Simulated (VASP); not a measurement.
Here is a VASP 6.6.1 calculation.

POSCAR

```
KHF2
1.0
   -2.7495392500      2.7495392500      3.2965516100
    2.7495392500     -2.7495392500      3.2965516100
    2.7495392500      2.7495392500     -3.2965516100
K H F
2 2 4
Direct
    0.2500000000      0.2500000000      0.0000000000
    0.7500000000      0.7500000000      0.0000000000
    0.5000000000      0.0000000000      0.5000000000
    0.0000000000      0.5000000000      0.5000000000
    0.6458928288      0.1458928288      0.7917856576
    0.1458928288      0.3541071712      0.5000000000
    0.3541071712      0.8541071712      0.2082143424
    0.8541071712      0.6458928288      0.5000000000
```

INCAR.step1

```
ALGO = Normal
EDIFF = 1E-4
ENCUT = 520
GGA = PE
ISMEAR = -1
LASPH = T
LCHARG = F
LREAL = F
LWAVE = T
NBANDS = 34
NELM = 60
PREC = Accurate
SIGMA = 0.02
```

File INCAR.step2:

```
ALGO = Normal
EDIFF = 1E-7
ENCUT = 520
ISIF = 2
ISMEAR = -1
ISTART = 1
LASPH = T
LCHARG = F
LMIXTAU = T
LREAL = F
LWAVE = F
METAGGA = R2SCAN
NBANDS = 34
NELM = 60
PREC = Accurate
SIGMA = 0.02
```

The input KPOINTS:

```
k-points
0
Gamma
  8 8 8
```

Potentials or basis: VASP PAW PBE potentials, release 64 (K_sv, H, F).

The run is started by

```console
$ cat potpaw_PBE.64/K_sv/POTCAR potpaw_PBE.64/H/POTCAR potpaw_PBE.64/F/POTCAR > POTCAR
$ cp INCAR.step1 INCAR
$ mpirun -np 1 vasp_std > vasp.out
$ cp INCAR.step2 INCAR
$ mpirun -np 1 vasp_std > vasp.out
```

Problem. Predict the band gap on the k mesh.

Solution. 8.26 eV (least direct gap 8.32 eV).

Problem. Estimate the largest force.

Solution. 0.087 eV/Å.

Problem. Estimate the pressure.

Solution. 2.4 GPa.

Stress tensor (GPa, compression positive):
```
2.60 0.00 0.00
0.00 2.60 0.00
0.00 0.00 1.89
```

Caveat: the PAW data sets were made with another functional, which shifts forces and pressure a little. r2SCAN opens gaps a little over a GGA but as a rule still falls short of measured ones.

Run time: the r2SCAN single point behind this (8 atoms in its input) needed 26 min of wall time on one MPI rank of virtual AMD Turin. The host was shared with other jobs.
